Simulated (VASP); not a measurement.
# Ti4Pd (I4/mmm) in VASP: single point with LDA

Aim: the single point of Ti4Pd with LDA.

Everything below comes from runs of VASP 6.6.1. Logs are shortened: lines on timing, memory, paths and dates and some standing lists are left out, and cuts for length are marked.

## (1) The cell of the first run

The structure is tetragonal, space group I4/mmm (No. 139). The conventional cell has a = 3.046 Å, b = 3.046 Å, c = 16.593 Å, α = 90.00°, β = 90.00°, γ = 90.00°. Within 3.5 Å of Ti (site symmetry 4mm) lie 4 Pd at 2.68 Å and 10 Ti at 2.72 to 3.43 Å. Ti (site symmetry 4mm) has 13 Ti at 2.72 to 3.43 Å and 1 Pd at 3.27 Å within 3.6 Å. Within 3.5 Å of Pd (site symmetry 4/mmm) lie 10 Ti at 2.68 to 3.27 Å and 4 Pd at 3.05 Å.

## (2) Single point, LDA

INCAR reads:

```
PREC = Accurate ; ENCUT = 520
EDIFF = 1E-7 ; ISMEAR = 0
SIGMA = 0.1 ; LREAL = F
LASPH = T ; NELM = 100
ALGO = Normal ; ISIF = 2
LWAVE = F ; LCHARG = T
LELF = T ; LVHAR = T
NBANDS = 37
```

KPOINTS reads:

```
Automatic mesh
0
Gamma
  16 16 16
```

POSCAR reads:

```
Ti4Pd
1.0
   -1.5227695248      1.5227695248      8.2963151517
    1.5227695248     -1.5227695248      8.2963151517
    1.5227695248      1.5227695248     -8.2963151517
Ti Pd
4 1
Direct
    0.4035170383      0.4035170383      0.0000000000
    0.8029505067      0.8029505067      0.0000000000
    0.1970494933      0.1970494933      0.0000000000
    0.5964829617      0.5964829617      0.0000000000
    0.0000000000      0.0000000000      0.0000000000
```

Potentials or basis: VASP PAW LDA potentials, release 64 (Ti_sv, Pd).

Started as:

```console
> cat potpaw_LDA.64/Ti_sv/POTCAR potpaw_LDA.64/Pd/POTCAR > POTCAR
> mpirun -np 1 vasp_std > vasp.out
```

OUTCAR:

```text
PREC = Accurate
   ENCUT = 520
   EDIFF = 1E-7
   ISMEAR = 0
   LREAL = F
   LASPH = T
   NELM = 100
   ISIF = 2

 ion  position               nearest neighbor table
   1  0.404  0.404  0.000-   5 2.68   5 2.68   5 2.68   5 2.68   2 2.72   2 2.72   2 2.72   2 2.72

   2  0.803  0.803  0.000-   1 2.72   1 2.72   1 2.72   1 2.72   3 2.78   3 2.78   3 2.78   3 2.78

   3  0.197  0.197  0.000-   4 2.72   4 2.72   4 2.72   4 2.72   2 2.78   2 2.78   2 2.78   2 2.78

   4  0.596  0.596  0.000-   5 2.68   5 2.68   5 2.68   5 2.68   3 2.72   3 2.72   3 2.72   3 2.72

   5  0.000  0.000  0.000-   4 2.68   1 2.68   4 2.68   1 2.68   1 2.68   4 2.68   4 2.68   1 2.68

  LATTYP: Found a body centered tetragonal cell.
 ALAT       =     3.0455390496
 C/A-ratio  =     5.4481751943

  Lattice vectors:

 A1 = (  -1.5227695248,   1.5227695248,   8.2963151517)
 A2 = (   1.5227695248,  -1.5227695248,   8.2963151517)
 A3 = (   1.5227695248,   1.5227695248,  -8.2963151517)

Analysis of symmetry for initial positions (statically):
=====================================================================
 Subroutine PRICEL returns:
 Original cell was already a primitive cell.

 Routine SETGRP: Setting up the symmetry group for a
 body centered tetragonal supercell.

 Subroutine GETGRP returns: Found 16 space group operations
 (whereof 16 operations were pure point group operations)
 out of a pool of 16 trial point group operations.

The static configuration has the point symmetry D_4h.

Analysis of symmetry for dynamics (positions and initial velocities):
=====================================================================
 Subroutine PRICEL returns:
 Original cell was already a primitive cell.

 Routine SETGRP: Setting up the symmetry group for a
 body centered tetragonal supercell.

 Subroutine GETGRP returns: Found 16 space group operations
 (whereof 16 operations were pure point group operations)
 out of a pool of 16 trial point group operations.

The dynamic configuration has the point symmetry D_4h.

 Subroutine INISYM returns: Found 16 space group operations
 (whereof 16 operations are pure point group operations),
 and found     1 'primitive' translations

----------------------------------------------------------------------------------------

                                     Primitive cell

  volume of cell :      76.9509

  direct lattice vectors                    reciprocal lattice vectors
    -1.522769525  1.522769525  8.296315152     0.000000000  0.328349098  0.060267720
     1.522769525 -1.522769525  8.296315152     0.328349098  0.000000000  0.060267720
     1.522769525  1.522769525 -8.296315152     0.328349098  0.328349098  0.000000000

  length of vectors
     8.571260068  8.571260068  8.571260068     0.333834283  0.333834283  0.464355748

  position of ions in fractional coordinates (direct lattice)
     0.403517038  0.403517038  0.000000000
     0.802950507  0.802950507  0.000000000
     0.197049493  0.197049493  0.000000000
     0.596482962  0.596482962  0.000000000
     0.000000000  0.000000000  0.000000000

  ion indices of the primitive-cell ions
   primitive index   ion index
                 1           1
                 2           2
                 3           3
                 4           4
                 5           5

----------------------------------------------------------------------------------------

 KPOINTS: Automatic mesh

Automatic generation of k-mesh.
 Grid dimensions read from file:
 generate k-points for:   16   16   16

 Generating k-lattice:

  Cartesian coordinates                     Fractional coordinates (reciprocal lattice)
     0.000000000  0.020521819  0.003766733     0.062500000  0.000000000  0.000000000
     0.020521819  0.000000000  0.003766733     0.000000000  0.062500000  0.000000000
     0.020521819  0.020521819  0.000000000     0.000000000  0.000000000  0.062500000

  Length of vectors
     0.020864643  0.020864643  0.029022234

  Shift w.r.t. Gamma in fractional coordinates (k-lattice)
     0.000000000  0.000000000  0.000000000

 Subroutine IBZKPT returns following result:
 ===========================================

 Found    349 irreducible k-points:

 Following reciprocal coordinates:
            Coordinates               Weight
  0.000000  0.000000  0.000000      1.000000
  0.062500 -0.000000  0.000000      8.000000
  0.125000 -0.000000  0.000000      8.000000
  0.187500 -0.000000  0.000000      8.000000
  0.250000 -0.000000  0.000000      8.000000
  0.312500 -0.000000  0.000000      8.000000
[... 16 lines left out ...]
 -0.125000  0.062500 -0.000000     16.000000
 -0.062500  0.062500  0.000000      4.000000
 [... further k-points ...]
   k-points           NKPTS =    349   k-points in BZ     NKDIM =    349   number of bands    NBANDS=     37
   number of dos      NEDOS =    301   number of ions     NIONS =      5
   total plane-waves  NPLWV = 262144
   dimension x,y,z NGX =    64 NGY =   64 NGZ =   64
   dimension x,y,z NGXF=   128 NGYF=  128 NGZF=  128
   ions per type =               4   1
   NGX,Y,Z   is equivalent  to a cutoff of  12.41, 12.41, 12.41 a.u.
   NGXF,Y,Z  is equivalent  to a cutoff of  24.83, 24.83, 24.83 a.u.
 SYSTEM =  unknown system
   PREC   = accura    normal or accurate (medium, high low for compatibility)
   ISTART =      0    job   : 0-new  1-cont  2-samecut
   ICHARG =      2    charge: 1-file 2-atom 10-const
   ISPIN  =      1    spin polarized calculation?
   LNONCOLLINEAR =      F non collinear calculations
   LSORBIT =      F    spin-orbit coupling
   LASPH  =      T    aspherical Exc in radial PAW
   ENCUT  =  520.0 eV  38.22 Ry    6.18 a.u.  15.94 15.94 15.94*2*pi/ulx,y,z
   NELM   =    100;   NELMIN=  2; NELMDL= -5     # of ELM steps
   EDIFF  = 0.1E-06   stopping-criterion for ELM
   LREAL  =      F    real-space projection
   EDIFFG = 0.1E-05   stopping-criterion for IOM
   NSW    =      0    number of steps for IOM
   IBRION =     -1    ionic relax: 0-MD 1-quasi-New 2-CG
   NFREE  =      0    steps in history (QN), initial steepest desc. (CG)
   ISIF   =      2    stress and relaxation
   ISYM   =      2    0-nonsym 1-usesym 2-fastsym
   POTIM  = 0.5000    time-step for ionic-motion
   TEBEG  =    0.0;   TEEND  =   0.0 temperature during run
   PSTRESS=    0.0 pullay stress
   NELECT =      58.0000    total number of electrons
   NUPDOWN=      -1.0000    fix difference up-down
   EMIN   =  10.00;   EMAX   =-10.00  energy-range for DOS
   EFERMI =   0.00;   METHOD = LEGACY
   ISMEAR =     0;   SIGMA  =   0.10  broadening in eV -4-tet -1-fermi 0-gaus
   EFERMI_NEDOS =   21; number of points for ismear=-14 and -15
   IALGO  =     38    algorithm
   IMIX   =      4    mixing-type and parameters
     AMIX     =   0.40;   BMIX     =  1.00
     AMIX_MAG =   1.60;   BMIX_MAG =  1.00
  volume/ion in A,a.u.               =      15.39       103.86
  Fermi-wavevector in a.u.,A,eV,Ry     =   1.489863  2.815433 30.200735  2.219691
  Thomas-Fermi vector in A             =   2.602718
   LORBIT       =      0    0 simple, 1 ext, 2 COOP (PROOUT), +10 PAW based schemes
   GGA     = CA    functional components
   LHFCALC =     F    Hartree Fock is set to
   AEXX    =    0.0000 exact exchange contribution
   IVDW    =     0    specifies the selected vdW correction
   LEPSILON=     F    determine dielectric tensor
   LRPA    =     F    only Hartree local field effects (RPA)
 non-spin polarized calculation
 Gauss-broadening in eV      SIGMA  =   0.10
  energy-cutoff  :      520.00
  volume of cell :       76.95
 maximum number of plane-waves:      2092
   NGX = 31   NGY = 31   NGZ = 31

 number of electron      58.0000001 magnetization

 Free energy of the ion-electron system (eV)
  ---------------------------------------------------
  ext. energy  EPLUGINS =         0.00000000
  ---------------------------------------------------
  free energy    TOTEN  =       -41.99436668 eV

  energy without entropy =      -41.96028512  energy(sigma->0) =      -41.97732590

 E-fermi :   9.4992     XC(G=0): -12.5584

 val. band max:        9.4979897917   @ k =   0.4375   0.1875   0.1250
 cond. band min:       9.5005988181   @ k =  -0.1250   0.4375   0.0625
 fundamental gap:      0.0026090264
 Fermi energy:         9.4992353914

 k-point     1 :       0.0000    0.0000    0.0000
  band No.  band energies     occupation
      1     -46.5413      2.00000
      2     -46.5272      2.00000
      3     -46.1324      2.00000
      4     -45.9944      2.00000
      5     -23.3180      2.00000
      6     -23.2230      2.00000
[... 29 lines left out ...]
     36      11.5331      0.00000
     37      12.1152      0.00000

 k-point     2 :       0.0625   -0.0000    0.0000
  band No.  band energies     occupation
      1     -46.5394      2.00000
      2     -46.5258      2.00000
      3     -46.1309      2.00000
      4     -45.9954      2.00000
      5     -23.3151      2.00000
      6     -23.2274      2.00000
[... 29 lines left out ...]
     36      11.5321      0.00000
     37      11.9762      0.00000

 k-point     3 :       0.1250   -0.0000    0.0000
  band No.  band energies     occupation
      1     -46.5342      2.00000
      2     -46.5217      2.00000
      3     -46.1263      2.00000
      4     -45.9982      2.00000
      5     -23.3076      2.00000
      6     -23.2395      2.00000
[... 29 lines left out ...]
     36      11.5178      0.00000
     37      11.6824      0.00000
[... 761 lines left out ...]
 k-point    23 :      -0.1250    0.0625   -0.0000
  band No.  band energies     occupation
      1     -46.5326      2.00000
      2     -46.5202      2.00000
      3     -46.1248      2.00000
      4     -45.9989      2.00000
      5     -23.3049      2.00000
      6     -23.2407      2.00000
[... 29 lines left out ...]
     36      11.5635      0.00000
     37      11.7593      0.00000

 k-point    24 :      -0.0625    0.0625    0.0000
  band No.  band energies     occupation
      1     -46.5377      2.00000
      2     -46.5243      2.00000
      3     -46.1293      2.00000
      4     -45.9962      2.00000
      5     -23.3123      2.00000
      6     -23.2305      2.00000
[... 29 lines left out ...]
     36      11.4817      0.00000
     37      12.0028      0.00000

 [... further k-points ...]

------------------------ aborting loop because EDIFF is reached ----------------------------------------

  FORCE on cell =-STRESS in cart. coord.  units (eV):
  Direction    XX          YY          ZZ          XY          YZ          ZX
  --------------------------------------------------------------------------------------
  -------------------------------------------------------------------------------------
  Total        0.0006864      0.0006864      0.0165557      0.0000000      0.0000000      0.0000000
  in kB        0.0142923      0.0142923      0.3447029      0.0000000      0.0000000      0.0000000
  external PRESSURE =       0.1244292 kB  Pullay stress =       0.0000000 kB

 VOLUME and BASIS-vectors are now :
 -----------------------------------------------------------------------------
  energy-cutoff  :      520.00
  volume of cell :       76.95
      direct lattice vectors                 reciprocal lattice vectors
    -1.522769525  1.522769525  8.296315152     0.000000000  0.328349098  0.060267720
     1.522769525 -1.522769525  8.296315152     0.328349098  0.000000000  0.060267720
     1.522769525  1.522769525 -8.296315152     0.328349098  0.328349098  0.000000000

 POSITION                                       TOTAL-FORCE (eV/Angst)
 -----------------------------------------------------------------------------------
      0.00000      0.00000      6.69541        -0.000000     -0.000000     -0.022015
      0.00000      0.00000     13.32306         0.000000      0.000000     -0.010257
      0.00000      0.00000      3.26957         0.000000      0.000000      0.010257
      0.00000      0.00000      9.89722        -0.000000     -0.000000      0.022015
      0.00000      0.00000      0.00000         0.000000      0.000000     -0.000000
 -----------------------------------------------------------------------------------
    total drift:                                0.000000      0.000000     -0.000000

  FREE ENERGIE OF THE ION-ELECTRON SYSTEM (eV)
  ---------------------------------------------------
  free  energy   TOTEN  =       -41.9943666840 eV

  energy  without entropy=      -41.9602851239  energy(sigma->0) =      -41.97732590
```

Run time: 48 min. Hardware: 1 thread of Intel Xeon 6975P-C (Granite Rapids), shared host; peak memory 1 GiB.

What came out:

```
Free energy            : -41.9944 eV
Pressure               : 0.0 GPa
Largest force          : 0.022 eV/Å
Band gap on the k mesh : zero (bands 29 and 30 overlap by 1.28 eV)
```

Forces on the atoms (eV/Å):
```
Ti   0.000  0.000 -0.022
Ti   0.000  0.000 -0.010
Ti   0.000  0.000  0.010
Ti   0.000  0.000  0.022
Pd   0.000  0.000  0.000
```

Levels at points of the mesh, in eV from the Fermi level:
```tsv
k point	band 26	band 27	band 28	band 29	band 30	band 31	band 32	band 33
(0.00, 0.00, 0.00)	-2.02	-0.73	0.31	0.67	0.90	0.90	0.93	0.93
(0.50, 0.00, 0.00)	-0.71	-0.54	-0.08	0.07	0.34	0.34	0.82	0.95
(0.50, 0.50, 0.00)	-1.30	-1.12	-0.59	-0.57	-0.56	0.54	0.68	1.72
(0.50, 0.50, 0.50)	-1.77	-1.25	0.69	0.70	0.70	0.80	1.44	1.44
```
